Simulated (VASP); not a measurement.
Si2P3, 5 atoms in the cell. The structure is cubic, space group Pm-3m (No. 221). The conventional cell has a = 4.761 Å, b = 4.761 Å, c = 4.761 Å, α = 90.00°, β = 90.00°, γ = 90.00°. Si (site symmetry m-3m) has 6 P at 2.38 Å within 3.1 Å. Within 4.4 Å of Si (site symmetry m-3m) lie 12 P at 3.37 Å and 8 Si at 4.12 Å. P (site symmetry 4/mmm) has 2 Si at 2.38 Å within 3.1 Å. The cell was generated, and may not be a known phase.

```yaml
Program: VASP 6.6.1
Task: single point
Functional: PBE
Potentials_or_basis: VASP PAW PBE potentials, release 64 (Si, P)
Cutoff: 520 eV
k_mesh: 4 × 4 × 4
Occupations: gaussian, width 0.1 eV
Spin: no spin polarisation
Dipole_correction: no
Further_INCAR_settings: ALGO = Normal; EDIFF = 1e-06; NBANDS = 20
```

Potentials or basis: VASP PAW PBE potentials, release 64 (Si, P).

Command:

```sh
$ cat potpaw_PBE.64/Si/POTCAR potpaw_PBE.64/P/POTCAR > POTCAR
$ mpirun -np 1 vasp_std > vasp.out
```

Hardware: 1 thread of Intel(R) Xeon(R) Platinum 8259CL CPU @ 2.50GHz (Skylake/Cascade Lake), on a shared host.

Estimate the wall time of this run.

It took 20 s on 1 thread of Intel(R) Xeon(R) Platinum 8259CL CPU @ 2.50GHz (Skylake/Cascade Lake), with other jobs on the host, peak memory 0.2 GiB. Counts: scf iterations 13, k points 10.
